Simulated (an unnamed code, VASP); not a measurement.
## Two plane-wave programs on TiAl2

INCAR

```
SYSTEM = TiAl2
PREC = Accurate ; ENCUT = 520
EDIFF = 1E-7 ; ISMEAR = 0
SIGMA = 0.15 ; LREAL = .FALSE.
LASPH = .TRUE. ; NELM = 60
ALGO = Fast ; ISIF = 2
LWAVE = .FALSE. ; LCHARG = .FALSE.
NBANDS = 27
```

KPOINTS

```
regular mesh
0
G
  12 12 12
  0 0 0
```

File POSCAR:

```
TiAl2
1.0
    1.9819265303     -6.1283297511      0.0000000000
    1.9819265303      6.1283297511      0.0000000000
    0.0000000000      0.0000000000      4.0332130795
Ti Al
2 4
Direct
    0.6560576955      0.3439423045      0.0000000000
    0.3439423045      0.6560576955      0.0000000000
    0.0000000000      0.0000000000      0.0000000000
    0.8269820961      0.1730179039      0.5000000000
    0.1730179039      0.8269820961      0.5000000000
    0.5000000000      0.5000000000      0.5000000000
```

Input for the unnamed code:

```yaml
crystal:
  lattice:
    - [1.9819265303, -6.1283297511, 0.0]
    - [1.9819265303, 6.1283297511, 0.0]
    - [0.0, 0.0, 4.0332130795]
  atoms:
    - { symbol: Ti, position: [0.6560576955, 0.3439423045, 0.0] }
    - { symbol: Ti, position: [0.3439423045, 0.6560576955, 0.0] }
    - { symbol: Al, position: [0.0, 0.0, 0.0] }
    - { symbol: Al, position: [0.8269820961, 0.1730179039, 0.5] }
    - { symbol: Al, position: [0.1730179039, 0.8269820961, 0.5] }
    - { symbol: Al, position: [0.5, 0.5, 0.5] }
basis:
  ecutwfc: 520.0
kpoints:
  mp_grid: { grid: [12, 12, 12] }
hamiltonian:
  xc: lda
  pseudopotentials: { kind: paw, paw: { folder: soft_1 } }
scf:
  occupations: { method: gaussian, width: 0.15 }
output:
  forces: true
  stress: true
  eigenvalues: true
  write_density: true
  write_potential: true
  elf: true
  volumetric_format: npy
```

Change from the starting cell: volume 16.329 Å^3 an atom, stretch along c over the lengths across it, relative to the relaxed cell 1.0000.

Alike in both runs: task single point; functional LDA; k mesh 12 × 12 × 12; occupations gaussian, width 0.15 eV; no spin polarisation.

```csv
,VASP,unnamed code
version,VASP 6.6.1,unnamed code
potentials or method,"VASP PAW LDA potentials, release 64 (Ti_sv, Al)","scalar-relativistic, plane waves, PAW"
plane-wave cutoff (eV),520,520
valence electrons in the cell,36,36
```

The unnamed code gave:

* gap on the k mesh at the Fermi level (eV): none
* pressure (GPa): -8.0
* traceless stress, the component that is largest in VASP (GPa): 0.13
* rms of the force components (eV/Å): 0.035

Problem. What did VASP give for the same quantities?

Solution. gap on the k mesh at the Fermi level (eV): none; pressure (GPa): -7.9; traceless stress, the component that is largest in VASP (GPa): 0.12; rms of the force components (eV/Å): 0.033.

The unnamed code warns that its potentials were made for another functional, while VASP's fit it. LDA's correlation is that of Perdew and Zunger in VASP and of Perdew and Wang (1992) in the unnamed code. Atom by atom the forces differ by 0.002 eV/Å (rms over components). A gap of «none» marks a metal or a gap that the smearing closes.

Run times:

|  | unnamed code | VASP |
| --- | --- | --- |
| wall time | 16 s | not given |
| run on | 4 threads | 1 core |
| processor | Arm Neoverse V1 | Intel Xeon Platinum 8488C (Sapphire Rapids) |
| launch command | `dft run input.yaml --threads 4 --pin off --max-ram 8192MiB --backend cpu --events-out ev --progress --plain --runs-dir out` | `mpirun -np 1 vasp_std > vasp.out` |

Each time is that of a single run on a shared host, so it is rough. A run may also have computed things that aren't shown. The unnamed code was a development build. These times show the scale of the cost.
